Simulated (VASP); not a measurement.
Runs of VASP 6.6.1 on ZrB2. The structure is that of space group P6/mmm (No. 191), or close to it. The cells are those of the table. The cell was generated, and may not be a known phase.

```csv
task,spin,cell,k mesh,smearing,gap on the mesh (eV),pressure (GPa)
single point,collinear,"a = 3.171, b = 3.171, c = 3.539 Å, angles 90.0, 90.0, 120.0°, 3 atoms",6 × 6 × 6,gaussian 0.1 eV,none,0.6
relaxation of cell and atoms,off,"relaxed from a = 4.107, b = 4.107, c = 2.346 Å, angles 90.0, 90.0, 120.0°, 3 atoms",6 × 6 × 8,gaussian 0.2 eV,none,0.1
single point,off,"a = 3.045, b = 3.045, c = 3.381 Å, angles 90.0, 90.0, 120.0°, 3 atoms",12 × 12 × 10,gaussian 0.1 eV,none,39.4
single point,off,"a = 3.228, b = 3.228, c = 3.623 Å, angles 90.0, 90.0, 120.0°, 3 atoms",12 × 12 × 10,gaussian 0.1 eV,none,-12.2
single point,off,"a = 3.078, b = 3.078, c = 3.422 Å, angles 90.0, 90.0, 120.0°, 3 atoms",12 × 12 × 10,gaussian 0.1 eV,none,(a)
```

Alike in all rows: level PBE; potentials or basis VASP PAW PBE potentials, release 64 (Zr_sv, B); cutoff (eV) 500.

Fill in the values left out.

(a) 27.3.

Caveats: some runs use coarse meshes; the cell stands under pressure (at least some runs); a cell axis changed by over 15 % at a fixed basis, so the end point is rough (at least some runs); the cell stands under tension (at least some runs).

A k mesh can miss the band edges, and the runs leave out spin-orbit coupling on Zr.

A gap of «none» marks levels without a gap at the run's occupations.

Wall times with 3 atoms in the input: PBE single point (4 runs), 21 to 29 s each; PBE cell relaxation, 1.7 min. They ran on one MPI rank of Intel Xeon 8481C. Launch command: `mpirun -np 1 vasp_std > vasp.out`. The times give a sense of scale, and aren't a controlled comparison. The hosts were shared with other jobs.
